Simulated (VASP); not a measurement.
# AgP (P-6m2) in VASP: further runs

The runs below take AgP through relaxation of cell and atoms, single point, with PBE.

All numbers are computed with VASP 6.6.1; they aren't measurements. Logs are shortened: lines on timing, memory, paths and dates and some standing lists are left out, and cuts for length are marked.

### Step 1. The cell of the first run

It takes space group P-6m2 (No. 187, hexagonal). The conventional cell has a = 3.401 Å, b = 3.401 Å, c = 3.317 Å, α = 90.00°, β = 90.00°, γ = 120.00°. Ag (site symmetry -6m2) has 6 P at 2.57 Å and 8 Ag at 3.32 to 3.40 Å within 3.5 Å. Within 3.5 Å of P (site symmetry -6m2) lie 6 Ag at 2.57 Å and 8 P at 3.32 to 3.40 Å.

### Step 2. Relaxation of cell and atoms, PBE

INCAR reads:

```
ALGO     = Normal         # electronic algorithm
EDIFF    = 1E-7           # SCF threshold, eV
EDIFFG   = -0.04          # ionic threshold
ENCUT    = 500            # plane-wave cutoff, eV
GGA      = PE             # functional
GGA_COMPAT= False        
IBRION   = 2              # ionic algorithm
ISIF     = 3              # what is computed and relaxed
ISMEAR   = 0              # smearing method
LASPH    = True           # aspherical terms in the spheres
LCHARG   = False          # write CHGCAR
LREAL    = False          # projectors in reciprocal space
LWAVE    = False          # write WAVECAR
NELM     = 120            # most SCF steps
NELMIN   = 4            
NSW      = 90             # ionic steps
PREC     = Accurate       # precision mode
SIGMA    = 0.1            # smearing width, eV
```

KPOINTS reads:

```
k-points
0
Gamma
  6 6 6
```

POSCAR reads:

```
AgP
1.0
    3.4007534333      0.0000000000      0.0000000000
   -1.7003767166      2.9451388652      0.0000000000
    0.0000000000      0.0000000000      3.3169200826
Ag P
1 1
Direct
    0.0000000000      0.0000000000      0.0000000000
    0.6666666667      0.3333333333      0.5000000000
```

Potentials or basis: VASP PAW PBE potentials, release 64 (Ag, P).

Started as:

```console
$ cat potpaw_PBE.64/Ag/POTCAR potpaw_PBE.64/P/POTCAR > POTCAR
$ mpirun -np 1 vasp_std > vasp.out
```

OUTCAR:

```text
EDIFF = 1E-7
   EDIFFG = -0.04
   ENCUT = 500
   GGA = PE
   IBRION = 2
   ISIF = 3
   ISMEAR = 0
   LASPH = True
   LREAL = False
   NELM = 120
   NELMIN = 4
   NSW = 90
   PREC = Accurate

 ion  position               nearest neighbor table
   1  0.000  0.000  0.000-   2 2.57   2 2.57   2 2.57   2 2.57   2 2.57   2 2.57
   2  0.667  0.333  0.500-   1 2.57   1 2.57   1 2.57   1 2.57   1 2.57   1 2.57

  LATTYP: Found a hexagonal cell.
 ALAT       =     3.4007534333
 C/A-ratio  =     0.9753485948

  Lattice vectors:

 A1 = (   3.4007534333,   0.0000000000,   0.0000000000)
 A2 = (  -1.7003767166,   2.9451388652,   0.0000000000)
 A3 = (   0.0000000000,   0.0000000000,   3.3169200826)

Analysis of symmetry for initial positions (statically):
=====================================================================
 Subroutine PRICEL returns:
 Original cell was already a primitive cell.

 Routine SETGRP: Setting up the symmetry group for a
 hexagonal supercell.

 Subroutine GETGRP returns: Found 12 space group operations
 (whereof 12 operations were pure point group operations)
 out of a pool of 24 trial point group operations.

The static configuration has the point symmetry D_3h.

Analysis of symmetry for dynamics (positions and initial velocities):
=====================================================================
 Subroutine PRICEL returns:
 Original cell was already a primitive cell.

 Routine SETGRP: Setting up the symmetry group for a
 hexagonal supercell.

 Subroutine GETGRP returns: Found 12 space group operations
 (whereof 12 operations were pure point group operations)
 out of a pool of 24 trial point group operations.

The dynamic configuration has the point symmetry D_3h.

 Subroutine INISYM returns: Found 12 space group operations
 (whereof 12 operations are pure point group operations),
 and found     1 'primitive' translations

----------------------------------------------------------------------------------------

                                     Primitive cell

  volume of cell :      33.2212

  direct lattice vectors                    reciprocal lattice vectors
     3.400753433  0.000000000  0.000000000     0.294052486  0.169771282  0.000000000
    -1.700376717  2.945138865  0.000000000     0.000000000  0.339542563  0.000000000
     0.000000000  0.000000000  3.316920083     0.000000000  0.000000000  0.301484502

  length of vectors
     3.400753433  3.400753433  3.316920083     0.339542563  0.339542563  0.301484502

  position of ions in fractional coordinates (direct lattice)
     0.000000000  0.000000000  0.000000000
     0.666666667  0.333333333  0.500000000

  ion indices of the primitive-cell ions
   primitive index   ion index
                 1           1
                 2           2

----------------------------------------------------------------------------------------

 KPOINTS: k-points

Automatic generation of k-mesh.
 Grid dimensions read from file:
 generate k-points for:    6    6    6

 Generating k-lattice:

  Cartesian coordinates                     Fractional coordinates (reciprocal lattice)
     0.049008748  0.028295214  0.000000000     0.166666667  0.000000000  0.000000000
     0.000000000  0.056590427  0.000000000     0.000000000  0.166666667  0.000000000
     0.000000000  0.000000000  0.050247417     0.000000000  0.000000000  0.166666667

  Length of vectors
     0.056590427  0.056590427  0.050247417

  Shift w.r.t. Gamma in fractional coordinates (k-lattice)
     0.000000000  0.000000000  0.000000000

 Subroutine IBZKPT returns following result:
 ===========================================

 Found     28 irreducible k-points:

 Following reciprocal coordinates:
            Coordinates               Weight
  0.000000  0.000000  0.000000      1.000000
  0.166667 -0.000000  0.000000      6.000000
  0.333333 -0.000000  0.000000      6.000000
  0.500000 -0.000000  0.000000      3.000000
  0.166667  0.166667  0.000000      6.000000
  0.333333  0.166667  0.000000     12.000000
[... 16 lines left out ...]
  0.166667 -0.000000  0.500000      6.000000
  0.333333 -0.000000  0.500000      6.000000
 [... further k-points ...]
   k-points           NKPTS =     28   k-points in BZ     NKDIM =     28   number of bands    NBANDS=     12
   number of dos      NEDOS =    301   number of ions     NIONS =      2
   total plane-waves  NPLWV =  18816
   dimension x,y,z NGX =    28 NGY =   28 NGZ =   24
   dimension x,y,z NGXF=    56 NGYF=   56 NGZF=   48
   ions per type =               1   1
   NGX,Y,Z   is equivalent  to a cutoff of  13.69, 13.69, 12.03 a.u.
   NGXF,Y,Z  is equivalent  to a cutoff of  27.38, 27.38, 24.06 a.u.
 SYSTEM =  unknown system
   PREC   = accura    normal or accurate (medium, high low for compatibility)
   ISTART =      0    job   : 0-new  1-cont  2-samecut
   ICHARG =      2    charge: 1-file 2-atom 10-const
   ISPIN  =      1    spin polarized calculation?
   LNONCOLLINEAR =      F non collinear calculations
   LSORBIT =      F    spin-orbit coupling
   LASPH  =      T    aspherical Exc in radial PAW
   ENCUT  =  500.0 eV  36.75 Ry    6.06 a.u.   6.20  6.20  6.05*2*pi/ulx,y,z
   NELM   =    120;   NELMIN=  4; NELMDL= -5     # of ELM steps
   EDIFF  = 0.1E-06   stopping-criterion for ELM
   LREAL  =      F    real-space projection
   EDIFFG = -.4E-01   stopping-criterion for IOM
   NSW    =     90    number of steps for IOM
   IBRION =      2    ionic relax: 0-MD 1-quasi-New 2-CG
   NFREE  =      1    steps in history (QN), initial steepest desc. (CG)
   ISIF   =      3    stress and relaxation
   ISYM   =      2    0-nonsym 1-usesym 2-fastsym
   POTIM  = 0.5000    time-step for ionic-motion
   TEBEG  =    0.0;   TEEND  =   0.0 temperature during run
   PSTRESS=    0.0 pullay stress
   NELECT =      16.0000    total number of electrons
   NUPDOWN=      -1.0000    fix difference up-down
   EMIN   =  10.00;   EMAX   =-10.00  energy-range for DOS
   EFERMI =   0.00;   METHOD = LEGACY
   ISMEAR =     0;   SIGMA  =   0.10  broadening in eV -4-tet -1-fermi 0-gaus
   EFERMI_NEDOS =   21; number of points for ismear=-14 and -15
   IALGO  =     38    algorithm
   IMIX   =      4    mixing-type and parameters
     AMIX     =   0.40;   BMIX     =  1.00
     AMIX_MAG =   1.60;   BMIX_MAG =  1.00
  volume/ion in A,a.u.               =      16.61       112.09
  Fermi-wavevector in a.u.,A,eV,Ry     =   1.283245  2.424981 22.404948  1.646717
  Thomas-Fermi vector in A             =   2.415509
   LORBIT       =      0    0 simple, 1 ext, 2 COOP (PROOUT), +10 PAW based schemes
   GGA     = PE    functional components
   LHFCALC =     F    Hartree Fock is set to
   AEXX    =    0.0000 exact exchange contribution
   IVDW    =     0    specifies the selected vdW correction
   LEPSILON=     F    determine dielectric tensor
   LRPA    =     F    only Hartree local field effects (RPA)
 conjugate gradient relaxation of ions
 non-spin polarized calculation
 Gauss-broadening in eV      SIGMA  =   0.10
  energy-cutoff  :      500.00
  volume of cell :       33.22
 maximum number of plane-waves:       877
 NGX is ok and might be reduce to    28

--------------------------------------- Ionic step        1  -------------------------------------------

 number of electron      16.0000005 magnetization

 Free energy of the ion-electron system (eV)
  ---------------------------------------------------
  ext. energy  EPLUGINS =         0.00000000
  ---------------------------------------------------
  free energy    TOTEN  =        -6.93071846 eV

  energy without entropy =       -6.92070548  energy(sigma->0) =       -6.92571197

------------------------ aborting loop because EDIFF is reached ----------------------------------------

  FORCE on cell =-STRESS in cart. coord.  units (eV):
  Direction    XX          YY          ZZ          XY          YZ          ZX
  --------------------------------------------------------------------------------------
  -------------------------------------------------------------------------------------
  Total        2.3255072      2.3255072      2.6216925      0.0000000      0.0000000      0.0000000
  in kB      112.1533730    112.1533730    126.4376480      0.0000000      0.0000000      0.0000000
  external PRESSURE =     116.9147980 kB  Pullay stress =       0.0000000 kB
[... 89 lines left out ...]
  FREE ENERGIE OF THE ION-ELECTRON SYSTEM (eV)
  ---------------------------------------------------
  free  energy   TOTEN  =        -7.0470628488 eV

  energy  without entropy=       -7.0389780113  energy(sigma->0) =       -7.04302043

[... ionic steps 4 to 11 ...]

--------------------------------------- Ionic step       12  -------------------------------------------

 number of electron      15.9999994 magnetization

------------------------ aborting loop because EDIFF is reached ----------------------------------------

  FORCE on cell =-STRESS in cart. coord.  units (eV):
  Direction    XX          YY          ZZ          XY          YZ          ZX
  --------------------------------------------------------------------------------------
  -------------------------------------------------------------------------------------
  Total       -0.0673933     -0.0673933     -0.4287264     -0.0000000      0.0000000      0.0000000
  in kB       -2.7855170     -2.7855170    -17.7202417     -0.0000000      0.0000000      0.0000000
  external PRESSURE =      -7.7637586 kB  Pullay stress =       0.0000000 kB
[... 57 lines left out ...]
  energy  without entropy=       -7.4578573908  energy(sigma->0) =       -7.46242315

--------------------------------------- Ionic step       14  -------------------------------------------

 number of electron      15.9999996 magnetization

 Free energy of the ion-electron system (eV)
  ---------------------------------------------------
  ext. energy  EPLUGINS =         0.00000000
  ---------------------------------------------------
  free energy    TOTEN  =        -7.46759464 eV

  energy without entropy =       -7.45874292  energy(sigma->0) =       -7.46316878

 E-fermi :   6.4358     XC(G=0): -10.5966

 val. band max:        6.3839554083   @ k =   0.0000   0.0000   0.0000
 cond. band min:       6.4388009019   @ k =   0.3333   0.1667   0.3333
 fundamental gap:      0.0548454935
 Fermi energy:         6.4358279577

 k-point     1 :       0.0000    0.0000    0.0000
  band No.  band energies     occupation
      1      -5.9376      2.00000
      2       0.4197      2.00000
      3       0.9203      2.00000
      4       0.9203      2.00000
      5       2.7716      2.00000
      6       2.7716      2.00000
      7       6.3840      1.53680
      8       6.3840      1.53680
      9       7.7476      0.00000
     10      11.0543      0.00000
     11      11.5816      0.00000
     12      11.5816      0.00000
[... 331 lines left out ...]
 k-point    24 :       0.3333   -0.0000    0.5000
  band No.  band energies     occupation
      1      -2.3848      2.00000
      2       0.3089      2.00000
      3       0.6706      2.00000
      4       1.7017      2.00000
      5       2.2060      2.00000
      6       2.3772      2.00000
      7       4.0538      2.00000
      8       5.7209      2.00000
      9       8.2143      0.00000
     10       9.8084      0.00000
     11      12.2948      0.00000
     12      12.6930      0.00000

 [... further k-points ...]

------------------------ aborting loop because EDIFF is reached ----------------------------------------

  FORCE on cell =-STRESS in cart. coord.  units (eV):
  Direction    XX          YY          ZZ          XY          YZ          ZX
  --------------------------------------------------------------------------------------
  -------------------------------------------------------------------------------------
  Total        0.0437616      0.0437616     -0.0734464      0.0000000      0.0000000      0.0000000
  in kB        1.8223341      1.8223341     -3.0584764      0.0000000      0.0000000      0.0000000
  external PRESSURE =       0.1953973 kB  Pullay stress =       0.0000000 kB
[... 17 lines left out ...]
  FREE ENERGIE OF THE ION-ELECTRON SYSTEM (eV)
  ---------------------------------------------------
  free  energy   TOTEN  =        -7.4675946361 eV

  energy  without entropy=       -7.4587429179  energy(sigma->0) =       -7.46316878

 reached required accuracy - stopping structural energy minimisation
```

It took 3.7 min on 1 thread of Intel Xeon 8481C, shared host; peak memory 0.16 GiB.

What came out:

| Property | Result |
| --- | --- |
| Free energy | -7.4676 eV |
| Relaxed volume | 19.24 Å³/atom |
| Relaxed cell | a = 4.059 Å, b = 4.059 Å, c = 2.696 Å, α = 90.00°, β = 90.00°, γ = 120.00° |
| Space group after relaxing (to 0.1 Å) | P-6m2 (No. 187) |
| Energy gained by relaxing | 268.4 meV/atom |
| Ionic steps | 14 |
| Pressure after relaxing | 0.0 GPa |
| Band gap on the k mesh | zero (bands 8 and 9 overlap by 2.01 eV) |

Stress tensor (GPa, compression positive):
```
 0.18  0.00  0.00
 0.00  0.18  0.00
 0.00  0.00 -0.31
```

The path:
```csv
step,energy change (eV),largest force (eV/Å),pressure (GPa),volume (Å³)
1,0.0000,0.0000,11.69,33.22
2,-0.0689,0.0000,-5.23,39.40
3,-0.1163,0.0000,0.03,36.74
4,-0.1163,0.0000,0.20,36.67
5,-0.1184,0.0000,0.20,36.73
6,-0.1310,0.0000,0.16,36.88
7,-0.1667,0.0000,-0.02,37.15
8,-0.2845,0.0000,-0.35,37.51
9,-0.5276,0.0000,2.79,37.43
10,-0.5288,0.0000,2.05,37.48
11,-0.5292,0.0000,2.44,37.45
12,-0.5354,0.0000,-0.78,38.76
13,-0.5363,0.0000,0.03,38.41
14,-0.5369,0.0000,0.02,38.47
```

Final structure:
```
Ag P
1.0
     4.05924    0.00000    0.00000
    -2.02962    3.51541    0.00000
     0.00000    0.00000    2.69622
Ag P
1 1
Direct
  0.00000 0.00000 0.00000
  0.66667 0.33333 0.50000
```

Caveat: the volume moved by over 15 % at a fixed basis, so the end points are rough.

### Step 3. Single point, PBE

This run uses another cell than the first one, of 19.35 Å³/atom.

INCAR reads:

```
SYSTEM = AgP
PREC = Accurate
ENCUT = 500
EDIFF = 1E-6
ISMEAR = 0
SIGMA = 0.1
LREAL = .False.
LASPH = .True.
NELM = 120
ALGO = Normal
ISIF = 2
LWAVE = .False.
LCHARG = .False.
GGA = PE
NBANDS = 15
GGA_COMPAT = .False.
```

KPOINTS reads:

```
Automatic mesh
0
Gamma
  6 6 6
  0 0 0
```

POSCAR reads:

```
AgP
1.0
    4.0761261681      0.0000000000      0.0000000000
   -2.0380630840      3.5300288106      0.0000000000
    0.0000000000      0.0000000000      2.6890150005
Ag P
1 1
Direct
    0.0000000000      0.0000000000      0.0000000000
    0.6666666667      0.3333333333      0.5000000000
```

Potentials or basis: VASP PAW PBE potentials, release 64 (Ag, P).

Started as:

```console
$ cat potpaw_PBE.64/Ag/POTCAR potpaw_PBE.64/P/POTCAR > POTCAR
$ mpirun -np 1 vasp_std > vasp.out
```

It took 10 s on 1 thread of Intel Xeon 8481C, shared host; peak memory 0.15 GiB.

The run converged. Its results:

- Free energy: -7.4751 eV
- Pressure: -0.1 GPa
- Band gap on the k mesh: zero (bands 8 and 9 overlap by 2.00 eV)

Levels at points of the mesh, in eV from the Fermi level:
```tsv
k point	band 5	band 6	band 7	band 8	band 9	band 10	band 11	band 12
(0.00, 0.00, 0.00)	-3.62	-3.62	-0.08	-0.08	1.25	4.73	5.11	5.11
(0.50, 0.00, 0.00)	-4.10	-3.75	-3.65	-2.19	2.80	5.40	8.76	9.49
(0.00, 0.00, 0.50)	-4.43	-4.43	-1.94	1.39	1.39	5.37	6.88	7.82
(0.50, 0.00, 0.50)	-4.12	-3.50	-2.84	-1.27	1.90	2.67	5.40	5.95
```

Caveat: the k points lie up to 0.39 Å⁻¹ apart, too coarse for converged energies and pressures of a metal.

The gap in the log of VASP goes by the Fermi energy; the results here count the filled bands.